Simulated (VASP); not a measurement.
# AgBr (Fm-3m) in VASP: a series of runs, part 2 of 2

VASP 6.6.1.

**4. Relaxation of cell and atoms, r2SCAN, target pressure 4 GPa, at which the enthalpy is minimised**

The input, POSCAR:

```
AgBr
1.0
    2.8925452821      2.8925452821      0.0000000000
   -2.8925452821      2.8925452821      0.0000000000
    0.0000000000      2.8925452821      2.8925452821
Ag Br
1 1
Direct
    0.0000000000      0.0000000000      0.0000000000
    0.5000000000      0.5000000000      0.0000000000
```

The input, INCAR.step1:

```
PREC = Accurate
ENCUT = 550
ISMEAR = 0
SIGMA = 0.01
LREAL = False
LASPH = True
NELM = 120
GGA = PE
ALGO = Normal
EDIFF = 1E-5
LWAVE = True
LCHARG = False
GGA_COMPAT = False
IBRION = 2
ISIF = 3
EDIFFG = -0.005
NELMIN = 4
NSW = 100
```

The input, INCAR.step2:

```
PREC = Accurate
ENCUT = 550
EDIFF = 1E-7
ISMEAR = 0
SIGMA = 0.01
LREAL = False
LASPH = True
NELM = 120
ALGO = Normal
ISIF = 3
LWAVE = False
LCHARG = False
METAGGA = R2SCAN
LMIXTAU = True
IBRION = 2
NSW = 100
EDIFFG = -0.002
PSTRESS = 40.0
ISTART = 1
GGA_COMPAT = False
NELMIN = 4
```

The input, KPOINTS:

```
Automatic mesh
0
Gamma
  8 8 8
```

Potentials or basis: VASP PAW PBE potentials, release 64 (Ag, Br).

Launch:

```console
cat potpaw_PBE.64/Ag/POTCAR potpaw_PBE.64/Br/POTCAR > POTCAR
cp INCAR.step1 INCAR
mpirun -np 1 vasp_std > vasp.out
cp INCAR.step2 INCAR
mpirun -np 1 vasp_std > vasp.out
```

OUTCAR:

```text
PREC = Accurate
   ENCUT = 550
   EDIFF = 1E-7
   ISMEAR = 0
   LREAL = False
   LASPH = True
   NELM = 120
   ISIF = 3
   METAGGA = R2SCAN
   IBRION = 2
   NSW = 100
   EDIFFG = -0.002
   PSTRESS = 40.0
   ISTART = 1
   NELMIN = 4

 ion  position               nearest neighbor table
   1  0.000  0.000  0.000-   2 2.89   2 2.89   2 2.89   2 2.89   2 2.89   2 2.89
   2  0.500  0.500  0.000-   1 2.89   1 2.89   1 2.89   1 2.89   1 2.89   1 2.89

  LATTYP: Found a face centered cubic cell.
 ALAT       =     5.7850905642

  Lattice vectors:

 A1 = (   0.0000000000,   2.8925452821,   2.8925452821)
 A2 = (   2.8925452821,   0.0000000000,   2.8925452821)
 A3 = (   2.8925452821,   2.8925452821,   0.0000000000)

Analysis of symmetry for initial positions (statically):
=====================================================================
 Subroutine PRICEL returns:
 Original cell was already a primitive cell.

 Routine SETGRP: Setting up the symmetry group for a
 face centered cubic supercell.

 Subroutine GETGRP returns: Found 48 space group operations
 (whereof 48 operations were pure point group operations)
 out of a pool of 48 trial point group operations.

The static configuration has the point symmetry O_h .

Analysis of symmetry for dynamics (positions and initial velocities):
=====================================================================
 Subroutine PRICEL returns:
 Original cell was already a primitive cell.

 Routine SETGRP: Setting up the symmetry group for a
 face centered cubic supercell.

 Subroutine GETGRP returns: Found 48 space group operations
 (whereof 48 operations were pure point group operations)
 out of a pool of 48 trial point group operations.

The dynamic configuration has the point symmetry O_h .

 Subroutine INISYM returns: Found 48 space group operations
 (whereof 48 operations are pure point group operations),
 and found     1 'primitive' translations

----------------------------------------------------------------------------------------

                                     Primitive cell

  volume of cell :      48.4028

  direct lattice vectors                    reciprocal lattice vectors
     2.892545282  2.892545282  0.000000000     0.172858141  0.172858141 -0.172858141
    -2.892545282  2.892545282  0.000000000    -0.172858141  0.172858141 -0.172858141
     0.000000000  2.892545282  2.892545282     0.000000000  0.000000000  0.345716282

  length of vectors
     4.090676768  4.090676768  4.090676768     0.299399083  0.299399083  0.345716282

  position of ions in fractional coordinates (direct lattice)
     0.000000000  0.000000000  0.000000000
     0.500000000  0.500000000  0.000000000

  ion indices of the primitive-cell ions
   primitive index   ion index
                 1           1
                 2           2

----------------------------------------------------------------------------------------

 KPOINTS: Automatic mesh

Automatic generation of k-mesh.
 Grid dimensions read from file:
 generate k-points for:    8    8    8

 Generating k-lattice:

  Cartesian coordinates                     Fractional coordinates (reciprocal lattice)
[... 49 lines left out ...]
   NGXF,Y,Z  is equivalent  to a cutoff of  26.01, 26.01, 26.01 a.u.
 SYSTEM =  unknown system
   PREC   = accura    normal or accurate (medium, high low for compatibility)
   ISTART =      1    job   : 0-new  1-cont  2-samecut
   ICHARG =      0    charge: 1-file 2-atom 10-const
   ISPIN  =      1    spin polarized calculation?
   LNONCOLLINEAR =      F non collinear calculations
   LSORBIT =      F    spin-orbit coupling
   LASPH  =      T    aspherical Exc in radial PAW
   ENCUT  =  550.0 eV  40.42 Ry    6.36 a.u.   7.82  7.82  7.82*2*pi/ulx,y,z
   NELM   =    120;   NELMIN=  4; NELMDL=  0     # of ELM steps
   EDIFF  = 0.1E-06   stopping-criterion for ELM
   LREAL  =      F    real-space projection
   EDIFFG = -.2E-02   stopping-criterion for IOM
   NSW    =    100    number of steps for IOM
   IBRION =      2    ionic relax: 0-MD 1-quasi-New 2-CG
   NFREE  =      1    steps in history (QN), initial steepest desc. (CG)
   ISIF   =      3    stress and relaxation
   ISYM   =      2    0-nonsym 1-usesym 2-fastsym
   POTIM  = 0.5000    time-step for ionic-motion
   TEBEG  =    0.0;   TEEND  =   0.0 temperature during run
   PSTRESS=   40.0 pullay stress
   NELECT =      18.0000    total number of electrons
   NUPDOWN=      -1.0000    fix difference up-down
   EMIN   =  10.00;   EMAX   =-10.00  energy-range for DOS
   EFERMI =   0.00;   METHOD = LEGACY
   ISMEAR =     0;   SIGMA  =   0.01  broadening in eV -4-tet -1-fermi 0-gaus
   EFERMI_NEDOS =   21; number of points for ismear=-14 and -15
   IALGO  =     38    algorithm
   IMIX   =      4    mixing-type and parameters
     AMIX     =   0.40;   BMIX     =  1.00
     AMIX_MAG =   1.60;   BMIX_MAG =  1.00
  volume/ion in A,a.u.               =      24.20       163.32
  Fermi-wavevector in a.u.,A,eV,Ry     =   1.177268  2.224715 18.857144  1.385961
  Thomas-Fermi vector in A             =   2.313618
   LORBIT       =      0    0 simple, 1 ext, 2 COOP (PROOUT), +10 PAW based schemes
   METAGGA = R2SCAN    functional components
   LHFCALC =     F    Hartree Fock is set to
   AEXX    =    0.0000 exact exchange contribution
   IVDW    =     0    specifies the selected vdW correction
   LEPSILON=     F    determine dielectric tensor
   LRPA    =     F    only Hartree local field effects (RPA)
 conjugate gradient relaxation of ions
 non-spin polarized calculation
 Gauss-broadening in eV      SIGMA  =   0.01
  energy-cutoff  :      550.00
  volume of cell :       48.40
 maximum number of plane-waves:      1428
   NGX = 15   NGY = 15   NGZ = 15

--------------------------------------- Ionic step        1  -------------------------------------------

 number of electron      17.9999999 magnetization

 Free energy of the ion-electron system (eV)
  ---------------------------------------------------
  ext. energy  EPLUGINS =         0.00000000
  ---------------------------------------------------
  free energy    TOTEN  =       -35.51435484 eV

  energy without entropy =      -35.51435484  energy(sigma->0) =      -35.51435484

------------------------ aborting loop because EDIFF is reached ----------------------------------------

  FORCE on cell =-STRESS in cart. coord.  units (eV):
  Direction    XX          YY          ZZ          XY          YZ          ZX
  --------------------------------------------------------------------------------------
  -------------------------------------------------------------------------------------
  Total       -0.0172977     -0.0172977     -0.0172977     -0.0000000      0.0000000      0.0000000
  in kB       -0.5725686     -0.5725686     -0.5725686     -0.0000000      0.0000000      0.0000000
  external PRESSURE =     -40.5725686 kB  Pullay stress =      40.0000000 kB
[... 63 lines left out ...]
--------------------------------------- Ionic step        3  -------------------------------------------

 number of electron      18.0000002 magnetization

 Free energy of the ion-electron system (eV)
  ---------------------------------------------------
  ext. energy  EPLUGINS =         0.00000000
  ---------------------------------------------------
  free energy    TOTEN  =       -35.47526708 eV

  energy without entropy =      -35.47526708  energy(sigma->0) =      -35.47526708

 E-fermi :   4.0472     XC(G=0): -10.6458

 val. band max:        3.9663272127   @ k =   0.5000   0.0000   0.0000
 cond. band min:       5.2219550663   @ k =   0.0000   0.0000   0.0000
 fundamental gap:      1.2556278535
 Fermi energy:         4.0471684071

 k-point     1 :       0.0000    0.0000    0.0000
  band No.  band energies     occupation
      1     -11.9960      2.00000
      2       0.9537      2.00000
      3       0.9537      2.00000
      4       0.9537      2.00000
      5       0.9599      2.00000
      6       0.9599      2.00000
      7       1.7374      2.00000
      8       1.7374      2.00000
      9       1.7374      2.00000
     10       5.2220      0.00000
     11      14.3690      0.00000
     12      14.3690      0.00000
     13      14.3690      0.00000
[... 354 lines left out ...]
  band No.  band energies     occupation
      1     -11.4343      2.00000
      2      -1.3591      2.00000
      3      -0.5572      2.00000
      4      -0.5165      2.00000
      5       1.2458      2.00000
      6       1.3036      2.00000
      7       1.6138      2.00000
      8       2.6906      2.00000
      9       3.3021      2.00000
     10       9.0599      0.00000
     11       9.6653      0.00000
     12      12.4301      0.00000
     13      12.5145      0.00000

 [... further k-points ...]

------------------------ aborting loop because EDIFF is reached ----------------------------------------

  FORCE on cell =-STRESS in cart. coord.  units (eV):
  Direction    XX          YY          ZZ          XY          YZ          ZX
  --------------------------------------------------------------------------------------
  -------------------------------------------------------------------------------------
  Total        1.1256495      1.1256495      1.1256495      0.0000000     -0.0000000     -0.0000000
  in kB       40.1083760     40.1083760     40.1083760      0.0000000     -0.0000000     -0.0000000
  external PRESSURE =       0.1083760 kB  Pullay stress =      40.0000000 kB
[... 21 lines left out ...]
  energy  without entropy=      -35.4752670786  energy(sigma->0) =      -35.47526708

  enthalpy is  TOTEN    =       -34.3526591421 eV   P V=        1.1226079365

 reached required accuracy - stopping structural energy minimisation
```

Wall time 3.6 min (1 thread of Intel Xeon Platinum 8375C at 2.90GHz (Ice Lake), shared host); peak memory 0.21 GiB.

What came out:

```
Free energy                                                : -35.4753 eV
Relaxed volume                                             : 22.48 Å³/atom
Relaxed cell                                               : a = 3.991 Å, b = 3.991 Å, c = 3.991 Å, α = 60.00°, β = 60.00°, γ = 90.00°
Space group after relaxing (to 0.1 Å)                      : Fm-3m (No. 225)
Energy change on relaxing (the run minimises the enthalpy) : +19.5 meV/atom
Ionic steps                                                : 3
Pressure after relaxing                                    : 4.0 GPa
Band gap on the k mesh                                     : 1.26 eV (least direct gap 3.48 eV)
```

The path:
| step | energy change (eV) | largest force (eV/Å) | pressure (GPa) | volume (Å³) |
| --- | --- | --- | --- | --- |
| 1 | 0.0000 | 0.0000 | -0.06 | 48.40 |
| 2 | 0.0599 | 0.0000 | 5.14 | 44.24 |
| 3 | 0.0391 | 0.0000 | 4.01 | 44.97 |

Final structure:
```xyz
2
Lattice="2.8224 2.8224 0.0000 -2.8224 2.8224 0.0000 0.0000 2.8224 2.8224" Properties=species:S:1:pos:R:3 pbc="T T T"
Ag    0.0000    2.8224    2.8224
Br    0.0000    2.8224    0.0000
```

Caveat: the cell is relaxed towards a set pressure, so the run minimises the enthalpy, not the energy; the PAW data sets were made with another functional, which shifts forces and pressure a little. A k mesh can miss the band edges.

**5. Summary**

```tsv
cell	gap on the mesh (eV)	pressure (GPa)
relaxed to -2 GPa	1.25	-2.0
relaxed to 2 GPa	1.25	2.0
relaxed to 4 GPa	1.26	4.0
```

Alike in all rows: task relaxation of cell and atoms; level r2SCAN; potentials or basis VASP PAW PBE potentials, release 64 (Ag, Br); no spin polarisation; k mesh 8 × 8 × 8; cutoff (eV) 550; smearing gaussian 0.01 eV.

Caveats: the cell is relaxed towards a set pressure, so the run minimises the enthalpy, not the energy; the PAW data sets were made with another functional, which shifts forces and pressure a little.

Absolute energies hang on the potentials; compare differences alone.
